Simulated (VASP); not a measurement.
# ScSi2 (Fd-3m) in VASP: notebook

Aim: see how the results for ScSi2 move with the level of theory and the settings. Levels: RPBE+D4, PBEsol. Tasks: single point.

All numbers are computed with VASP 6.6.1; they aren't measurements. Logs are shortened: lines on timing, memory, paths and dates and some standing lists are left out, and cuts for length are marked.

## Step 1: The cell of the first run

The structure is cubic, space group Fd-3m (No. 227). Conventional cell: a = 7.249 Å, b = 7.249 Å, c = 7.249 Å, α = 90.00°, β = 90.00°, γ = 90.00°. Sc (site symmetry -43m) has 12 Si at 3.01 Å and 4 Sc at 3.14 Å within 4.0 Å. Si (site symmetry -3m) has 6 Si at 2.56 Å and 6 Sc at 3.01 Å within 3.4 Å.

## Step 2: Single point, RPBE+D4

Input file INCAR:

```
  PREC = Accurate
  ENCUT = 500
  EDIFF = 1E-6
  ISMEAR = 1
  SIGMA = 0.2207
  LREAL = False
  LASPH = True
  NELM = 120
  ALGO = Normal
  ISIF = 2
  LWAVE = False
  LCHARG = False
  GGA = RP
  IVDW = 13
  NBANDS = 28
  GGA_COMPAT = False
```

Input file KPOINTS:

```
regular mesh
0
Gamma
  4 4 4
```

Input file POSCAR:

```
ScSi2
1.0
    0.0000000000      3.6246350000      3.6246350000
    3.6246350000      0.0000000000      3.6246350000
    3.6246350000      3.6246350000      0.0000000000
Sc Si
2 4
Direct
    0.0000000000      0.0000000000      0.0000000000
    0.2500000000      0.2500000000      0.2500000000
    0.6250000000      0.6250000000      0.6250000000
    0.1250000000      0.6250000000      0.6250000000
    0.6250000000      0.6250000000      0.1250000000
    0.6250000000      0.1250000000      0.6250000000
```

Potentials or basis: VASP PAW PBE potentials, release 64 (Sc_sv, Si).

The run is started by

```bash
$ cat potpaw_PBE.64/Sc_sv/POTCAR potpaw_PBE.64/Si/POTCAR > POTCAR
$ mpirun -np 1 vasp_std > vasp.out
```

OUTCAR:

```text
PREC = Accurate
   ENCUT = 500
   EDIFF = 1E-6
   ISMEAR = 1
   LREAL = False
   LASPH = True
   NELM = 120
   ISIF = 2
   GGA = RP
   IVDW = 13

 ion  position               nearest neighbor table
   1  0.000  0.000  0.000-   3 3.01   6 3.01   3 3.01   4 3.01   3 3.01   4 3.01   6 3.01   5 3.01
                             5 3.01   4 3.01   5 3.01   6 3.01   2 3.14   2 3.14   2 3.14   2 3.14
   2  0.250  0.250  0.250-   3 3.01   4 3.01   6 3.01   3 3.01   4 3.01   3 3.01   6 3.01   5 3.01
                             5 3.01   6 3.01   5 3.01   4 3.01   1 3.14   1 3.14   1 3.14   1 3.14
   3  0.625  0.625  0.625-   4 2.56   5 2.56   6 2.56   5 2.56   6 2.56   4 2.56   1 3.01   2 3.01
                             1 3.01   2 3.01   1 3.01   2 3.01
   4  0.125  0.625  0.625-   3 2.56   5 2.56   6 2.56   3 2.56   5 2.56   6 2.56   2 3.01   1 3.01
                             2 3.01   1 3.01   1 3.01   2 3.01
   5  0.625  0.625  0.125-   3 2.56   3 2.56   4 2.56   6 2.56   6 2.56   4 2.56   1 3.01   2 3.01
                             1 3.01   2 3.01   1 3.01   2 3.01
   6  0.625  0.125  0.625-   3 2.56   5 2.56   3 2.56   4 2.56   5 2.56   4 2.56   1 3.01   2 3.01
                             1 3.01   2 3.01   1 3.01   2 3.01

  LATTYP: Found a face centered cubic cell.
 ALAT       =     7.2492700000

  Lattice vectors:

 A1 = (   0.0000000000,   3.6246350000,   3.6246350000)
 A2 = (   3.6246350000,   0.0000000000,   3.6246350000)
 A3 = (   3.6246350000,   3.6246350000,   0.0000000000)

Analysis of symmetry for initial positions (statically):
=====================================================================
 Subroutine PRICEL returns:
 Original cell was already a primitive cell.

 Routine SETGRP: Setting up the symmetry group for a
 face centered cubic supercell.

 Subroutine GETGRP returns: Found 48 space group operations
 (whereof 24 operations were pure point group operations)
 out of a pool of 48 trial point group operations.

The static configuration has the point symmetry T_d .
 The point group associated with its full space group is O_h .

Analysis of symmetry for dynamics (positions and initial velocities):
=====================================================================
 Subroutine PRICEL returns:
 Original cell was already a primitive cell.

 Routine SETGRP: Setting up the symmetry group for a
 face centered cubic supercell.

 Subroutine GETGRP returns: Found 48 space group operations
 (whereof 24 operations were pure point group operations)
 out of a pool of 48 trial point group operations.

The dynamic configuration has the point symmetry T_d .
 The point group associated with its full space group is O_h .

 Subroutine INISYM returns: Found 48 space group operations
 (whereof 24 operations are pure point group operations),
 and found     1 'primitive' translations

----------------------------------------------------------------------------------------

                                     Primitive cell

  volume of cell :      95.2408

  direct lattice vectors                    reciprocal lattice vectors
     0.000000000  3.624635000  3.624635000    -0.137944924  0.137944924  0.137944924
     3.624635000  0.000000000  3.624635000     0.137944924 -0.137944924  0.137944924
     3.624635000  3.624635000  0.000000000     0.137944924  0.137944924 -0.137944924

  length of vectors
     5.126007976  5.126007976  5.126007976     0.238927617  0.238927617  0.238927617

  position of ions in fractional coordinates (direct lattice)
     0.000000000  0.000000000  0.000000000
     0.250000000  0.250000000  0.250000000
     0.625000000  0.625000000  0.625000000
     0.125000000  0.625000000  0.625000000
     0.625000000  0.625000000  0.125000000
     0.625000000  0.125000000  0.625000000

  ion indices of the primitive-cell ions
   primitive index   ion index
                 1           1
                 2           2
                 3           3
                 4           4
                 5           5
                 6           6

----------------------------------------------------------------------------------------

 KPOINTS: regular mesh

Automatic generation of k-mesh.
 Grid dimensions read from file:
 generate k-points for:    4    4    4

 Generating k-lattice:

  Cartesian coordinates                     Fractional coordinates (reciprocal lattice)
    -0.034486231  0.034486231  0.034486231     0.250000000  0.000000000  0.000000000
     0.034486231 -0.034486231  0.034486231     0.000000000  0.250000000  0.000000000
     0.034486231  0.034486231 -0.034486231     0.000000000  0.000000000  0.250000000

  Length of vectors
     0.059731904  0.059731904  0.059731904

  Shift w.r.t. Gamma in fractional coordinates (k-lattice)
     0.000000000  0.000000000  0.000000000

 Subroutine IBZKPT returns following result:
 ===========================================

 Found      8 irreducible k-points:

 Following reciprocal coordinates:
            Coordinates               Weight
  0.000000  0.000000  0.000000      1.000000
  0.250000  0.000000  0.000000      8.000000
  0.500000  0.000000  0.000000      4.000000
  0.250000  0.250000  0.000000      6.000000
  0.500000  0.250000  0.000000     24.000000
 -0.250000  0.250000  0.000000     12.000000
  0.500000  0.500000  0.000000      3.000000
 -0.250000  0.500000  0.250000      6.000000
   k-points           NKPTS =      8   k-points in BZ     NKDIM =      8   number of bands    NBANDS=     28
   number of dos      NEDOS =    301   number of ions     NIONS =      6
   total plane-waves  NPLWV =  64000
   dimension x,y,z NGX =    40 NGY =   40 NGZ =   40
   dimension x,y,z NGXF=    80 NGYF=   80 NGZF=   80
   ions per type =               2   4
   NGX,Y,Z   is equivalent  to a cutoff of  12.97, 12.97, 12.97 a.u.
   NGXF,Y,Z  is equivalent  to a cutoff of  25.95, 25.95, 25.95 a.u.
 SYSTEM =  unknown system
   PREC   = accura    normal or accurate (medium, high low for compatibility)
   ISTART =      0    job   : 0-new  1-cont  2-samecut
   ICHARG =      2    charge: 1-file 2-atom 10-const
   ISPIN  =      1    spin polarized calculation?
   LNONCOLLINEAR =      F non collinear calculations
   LSORBIT =      F    spin-orbit coupling
   LASPH  =      T    aspherical Exc in radial PAW
   ENCUT  =  500.0 eV  36.75 Ry    6.06 a.u.   9.35  9.35  9.35*2*pi/ulx,y,z
   NELM   =    120;   NELMIN=  2; NELMDL= -5     # of ELM steps
   EDIFF  = 0.1E-05   stopping-criterion for ELM
   LREAL  =      F    real-space projection
   EDIFFG = 0.1E-04   stopping-criterion for IOM
   NSW    =      0    number of steps for IOM
   IBRION =     -1    ionic relax: 0-MD 1-quasi-New 2-CG
   NFREE  =      0    steps in history (QN), initial steepest desc. (CG)
   ISIF   =      2    stress and relaxation
   ISYM   =      2    0-nonsym 1-usesym 2-fastsym
   POTIM  = 0.5000    time-step for ionic-motion
   TEBEG  =    0.0;   TEEND  =   0.0 temperature during run
   PSTRESS=    0.0 pullay stress
   NELECT =      38.0000    total number of electrons
   NUPDOWN=      -1.0000    fix difference up-down
   EMIN   =  10.00;   EMAX   =-10.00  energy-range for DOS
   EFERMI =   0.00;   METHOD = LEGACY
   ISMEAR =     1;   SIGMA  =   0.22  broadening in eV -4-tet -1-fermi 0-gaus
   EFERMI_NEDOS =   21; number of points for ismear=-14 and -15
   IALGO  =     38    algorithm
   IMIX   =      4    mixing-type and parameters
     AMIX     =   0.40;   BMIX     =  1.00
     AMIX_MAG =   1.60;   BMIX_MAG =  1.00
  volume/ion in A,a.u.               =      15.87       107.12
  Fermi-wavevector in a.u.,A,eV,Ry     =   1.205207  2.277512 19.762797  1.452525
  Thomas-Fermi vector in A             =   2.340910
   LORBIT       =      0    0 simple, 1 ext, 2 COOP (PROOUT), +10 PAW based schemes
   GGA     = RP    functional components
   LHFCALC =     F    Hartree Fock is set to
   AEXX    =    0.0000 exact exchange contribution
   IVDW    =    13    specifies the selected vdW correction
   LEPSILON=     F    determine dielectric tensor
   LRPA    =     F    only Hartree local field effects (RPA)
 non-spin polarized calculation
 Methfessel and Paxton  Order N= 1 SIGMA  =   0.22
  energy-cutoff  :      500.00
  volume of cell :       95.24
 maximum number of plane-waves:      2450
 NGX is ok and might be reduce to    40

 number of electron      37.9999994 magnetization

 Free energy of the ion-electron system (eV)
  ---------------------------------------------------
  ext. energy  EPLUGINS =         0.00000000
  ---------------------------------------------------
  free energy    TOTEN  =       -33.95266954 eV

  energy without entropy =      -33.91450686  energy(sigma->0) =      -33.93994865

 E-fermi :   8.8238     XC(G=0): -11.0370

 val. band max:        8.8148797733   @ k =   0.5000   0.5000   0.0000
 cond. band min:       8.8328812636   @ k =   0.5000   0.2500   0.0000
 fundamental gap:      0.0180014902
 Fermi energy:         8.8238012236

 k-point     1 :       0.0000    0.0000    0.0000
  band No.  band energies     occupation
      1     -40.9493      2.00000
      2     -40.8837      2.00000
      3     -19.6114      2.00000
      4     -19.6114      2.00000
      5     -19.6114      2.00000
      6     -19.4544      2.00000
[... 20 lines left out ...]
     27      11.5812     -0.00000
     28      12.6101     -0.00000

 k-point     2 :       0.2500    0.0000    0.0000
  band No.  band energies     occupation
      1     -40.9424      2.00000
      2     -40.8906      2.00000
      3     -19.6224      2.00000
      4     -19.6224      2.00000
      5     -19.6148      2.00000
      6     -19.4560      2.00000
[... 20 lines left out ...]
     27      11.4398     -0.00000
     28      12.6790     -0.00000

 k-point     3 :       0.5000    0.0000    0.0000
  band No.  band energies     occupation
      1     -40.9328      2.00000
      2     -40.9000      2.00000
      3     -19.6321      2.00000
      4     -19.6321      2.00000
      5     -19.6196      2.00000
      6     -19.4560      2.00000
[... 120 lines left out ...]
      3     -19.6540      2.00000
      4     -19.6540      2.00000
      5     -19.5378      2.00000
      6     -19.5378      2.00000
[... 20 lines left out ...]
     27      11.8110     -0.00000
     28      11.8111     -0.00000

 k-point     8 :      -0.2500    0.5000    0.2500
  band No.  band energies     occupation
      1     -40.9164      2.00000
      2     -40.9164      2.00000
      3     -19.6554      2.00000
      4     -19.6554      2.00000
      5     -19.5357      2.00000
      6     -19.5357      2.00000
[... 20 lines left out ...]
     27      11.4341     -0.00000
     28      11.4341     -0.00000

------------------------ aborting loop because EDIFF is reached ----------------------------------------

  DFT-D4 for vdW energy calculation

  Edisp (eV):   -4.79601

  FORCE on cell =-STRESS in cart. coord.  units (eV):
  Direction    XX          YY          ZZ          XY          YZ          ZX
  --------------------------------------------------------------------------------------
  -------------------------------------------------------------------------------------
  Total      -4.60749    -4.60749    -4.60749     0.00000     0.00000     0.00000
  in kB     -77.50906   -77.50906   -77.50906     0.00000     0.00000     0.00000
  external pressure =      -77.51 kB  Pullay stress =        0.00 kB

 VOLUME and BASIS-vectors are now :
 -----------------------------------------------------------------------------
  energy-cutoff  :      500.00
  volume of cell :       95.24
      direct lattice vectors                 reciprocal lattice vectors
     0.000000000  3.624635000  3.624635000    -0.137944924  0.137944924  0.137944924
     3.624635000  0.000000000  3.624635000     0.137944924 -0.137944924  0.137944924
     3.624635000  3.624635000  0.000000000     0.137944924  0.137944924 -0.137944924

 POSITION                                       TOTAL-FORCE (eV/Angst)
 -----------------------------------------------------------------------------------
      0.00000      0.00000      0.00000        -0.000000     -0.000000      0.000000
      1.81232      1.81232      1.81232         0.000000     -0.000000     -0.000000
      4.53079      4.53079      4.53079        -0.000000      0.000000      0.000000
      4.53079      2.71848      2.71848        -0.000000      0.000000      0.000000
      2.71848      2.71848      4.53079        -0.000000      0.000000      0.000000
      2.71848      4.53079      2.71848        -0.000000      0.000000      0.000000
 -----------------------------------------------------------------------------------
    total drift:                               -0.000000     -0.000000      0.000000

  FREE ENERGIE OF THE ION-ELECTRON SYSTEM (eV)
  ---------------------------------------------------
  free  energy   TOTEN  =       -38.7486822454 eV

  energy  without entropy=      -38.7105195630  energy(sigma->0) =      -38.73596135
```

It took 45 s on 1 thread of Intel Xeon (Emerald Rapids), shared host; peak memory 0.24 GiB.

Results:

* Free energy: -38.7487 eV
* Pressure: -7.8 GPa
* Band gap on the k mesh: zero (bands 19 and 20 overlap by 1.49 eV)
* Dispersion energy per atom: -0.799 eV

Levels at points of the mesh, in eV from the Fermi level:
```csv
k point,band 15,band 16,band 17,band 18,band 19,band 20,band 21,band 22,band 23,band 24
"(0.00, 0.00, 0.00)",-4.97,-4.97,-3.80,-3.80,-0.83,1.09,1.09,1.09,2.48,2.48
"(0.50, 0.00, 0.00)",-4.23,-1.58,-1.58,-1.16,-0.23,0.08,0.08,1.55,1.55,1.88
"(0.50, 0.50, 0.00)",-1.42,-1.42,-0.90,-0.90,-0.86,-0.86,-0.01,-0.01,2.22,2.22
```

Caveat: the k points lie up to 0.38 Å⁻¹ apart, too coarse for converged energies and pressures of a metal; the PAW data sets were made with another functional, which shifts forces and pressure a little.

## Step 3: Single point, PBEsol

Input file INCAR:

```
PREC = Accurate ; ENCUT = 500
EDIFF = 1E-6 ; ISMEAR = 1
SIGMA = 0.2207 ; LREAL = False
LASPH = True ; NELM = 120
ALGO = Normal ; ISIF = 2
LWAVE = False ; LCHARG = False
GGA = PS ; NBANDS = 28
GGA_COMPAT = False
```

Input file KPOINTS:

```
Automatic mesh
0
Gamma
  4 4 4
```

POSCAR is that of step 2.

Potentials or basis: VASP PAW PBE potentials, release 64 (Sc_sv, Si).

The run is started by

```bash
$ cat potpaw_PBE.64/Sc_sv/POTCAR potpaw_PBE.64/Si/POTCAR > POTCAR
$ mpirun -np 1 vasp_std > vasp.out
```

OUTCAR:

```text
PREC = Accurate
   ENCUT = 500
   EDIFF = 1E-6
   ISMEAR = 1
   LREAL = False
   LASPH = True
   NELM = 120
   ISIF = 2
   GGA = PS

 ion  position               nearest neighbor table
   1  0.000  0.000  0.000-   3 3.01   6 3.01   3 3.01   4 3.01   3 3.01   4 3.01   6 3.01   5 3.01
                             5 3.01   4 3.01   5 3.01   6 3.01   2 3.14   2 3.14   2 3.14   2 3.14
   2  0.250  0.250  0.250-   3 3.01   4 3.01   6 3.01   3 3.01   4 3.01   3 3.01   6 3.01   5 3.01
                             5 3.01   6 3.01   5 3.01   4 3.01   1 3.14   1 3.14   1 3.14   1 3.14
   3  0.625  0.625  0.625-   4 2.56   5 2.56   6 2.56   5 2.56   6 2.56   4 2.56   1 3.01   2 3.01
                             1 3.01   2 3.01   1 3.01   2 3.01
   4  0.125  0.625  0.625-   3 2.56   5 2.56   6 2.56   3 2.56   5 2.56   6 2.56   2 3.01   1 3.01
                             2 3.01   1 3.01   1 3.01   2 3.01
   5  0.625  0.625  0.125-   3 2.56   3 2.56   4 2.56   6 2.56   6 2.56   4 2.56   1 3.01   2 3.01
                             1 3.01   2 3.01   1 3.01   2 3.01
   6  0.625  0.125  0.625-   3 2.56   5 2.56   3 2.56   4 2.56   5 2.56   4 2.56   1 3.01   2 3.01
                             1 3.01   2 3.01   1 3.01   2 3.01

  LATTYP: Found a face centered cubic cell.
 ALAT       =     7.2492700000

  Lattice vectors:
[... 179 lines left out ...]

 k-point     1 :       0.0000    0.0000    0.0000
  band No.  band energies     occupation
      1     -40.7499      2.00000
      2     -40.6814      2.00000
      3     -19.5759      2.00000
      4     -19.5759      2.00000
      5     -19.5759      2.00000
      6     -19.4139      2.00000
[... 237 lines left out ...]
     27      11.2479     -0.00000
     28      11.2479     -0.00000

------------------------ aborting loop because EDIFF is reached ----------------------------------------

  FORCE on cell =-STRESS in cart. coord.  units (eV):
  Direction    XX          YY          ZZ          XY          YZ          ZX
  --------------------------------------------------------------------------------------
  -------------------------------------------------------------------------------------
  Total       -3.0509309     -3.0509309     -3.0509309      0.0000000      0.0000000      0.0000000
  in kB      -51.3239551    -51.3239551    -51.3239551      0.0000000      0.0000000      0.0000000
  external PRESSURE =     -51.3239551 kB  Pullay stress =       0.0000000 kB

 VOLUME and BASIS-vectors are now :
 -----------------------------------------------------------------------------
  energy-cutoff  :      500.00
  volume of cell :       95.24
      direct lattice vectors                 reciprocal lattice vectors
     0.000000000  3.624635000  3.624635000    -0.137944924  0.137944924  0.137944924
     3.624635000  0.000000000  3.624635000     0.137944924 -0.137944924  0.137944924
     3.624635000  3.624635000  0.000000000     0.137944924  0.137944924 -0.137944924

 POSITION                                       TOTAL-FORCE (eV/Angst)
 -----------------------------------------------------------------------------------
      0.00000      0.00000      0.00000        -0.000000     -0.000000     -0.000000
      1.81232      1.81232      1.81232         0.000000     -0.000000      0.000000
      4.53079      4.53079      4.53079         0.000000      0.000000      0.000000
      4.53079      2.71848      2.71848         0.000000      0.000000      0.000000
      2.71848      2.71848      4.53079         0.000000      0.000000      0.000000
      2.71848      4.53079      2.71848         0.000000      0.000000      0.000000
 -----------------------------------------------------------------------------------
    total drift:                               -0.000000     -0.000000      0.000000

  FREE ENERGIE OF THE ION-ELECTRON SYSTEM (eV)
  ---------------------------------------------------
  free  energy   TOTEN  =       -38.4545036440 eV

  energy  without entropy=      -38.4189230511  energy(sigma->0) =      -38.44264345
```

OSZICAR:

```text
N       E                     dE             d eps       ncg     rms          rms(c)
DAV:   1     0.380750128838E+03    0.38075E+03   -0.15793E+04   448   0.128E+03
DAV:   2    -0.111830160461E+02   -0.39193E+03   -0.38589E+03   504   0.460E+02
DAV:   3    -0.409056713915E+02   -0.29723E+02   -0.28680E+02   740   0.123E+02
DAV:   4    -0.419070122709E+02   -0.10013E+01   -0.99499E+00   752   0.202E+01
DAV:   5    -0.419159305773E+02   -0.89183E-02   -0.89082E-02   736   0.255E+00    0.130E+01
DAV:   6    -0.387946542365E+02    0.31213E+01   -0.22490E+01   720   0.306E+01    0.569E+00
DAV:   7    -0.385473835479E+02    0.24727E+00   -0.25844E+00   760   0.118E+01    0.398E+00
DAV:   8    -0.384938047815E+02    0.53579E-01   -0.74806E-01   688   0.691E+00    0.163E+00
DAV:   9    -0.384585036543E+02    0.35301E-01   -0.32362E-01   692   0.468E+00    0.488E-01
DAV:  10    -0.384551869022E+02    0.33168E-02   -0.10761E-02   748   0.707E-01    0.220E-01
DAV:  11    -0.384545127541E+02    0.67415E-03   -0.30290E-03   704   0.382E-01    0.624E-02
DAV:  12    -0.384545209153E+02   -0.81612E-05   -0.66438E-05   640   0.517E-02    0.322E-02
DAV:  13    -0.384545050709E+02    0.15844E-04   -0.13336E-04   720   0.910E-02    0.925E-03
DAV:  14    -0.384545038618E+02    0.12091E-05   -0.43262E-06   544   0.163E-02    0.364E-03
DAV:  15    -0.384545036440E+02    0.21783E-06   -0.78782E-07   316   0.802E-03
   1 F= -.38454504E+02 E0= -.38442643E+02  d E =-.355806E-01
```

Wall time 40 s (1 thread of Intel Xeon 8481C, shared host); peak memory 0.23 GiB.

What came out:

```yaml
Free_energy: -38.4545 eV
Pressure: -5.1 GPa
Band_gap_on_the_k_mesh: zero (bands 19 and 20 overlap by 1.48 eV)
```

Caveat: the k points lie up to 0.38 Å⁻¹ apart, too coarse for converged energies and pressures of a metal; the PAW data sets were made with another functional, which shifts forces and pressure a little.

The gap in the log of VASP goes by the Fermi energy; the results here count the filled bands.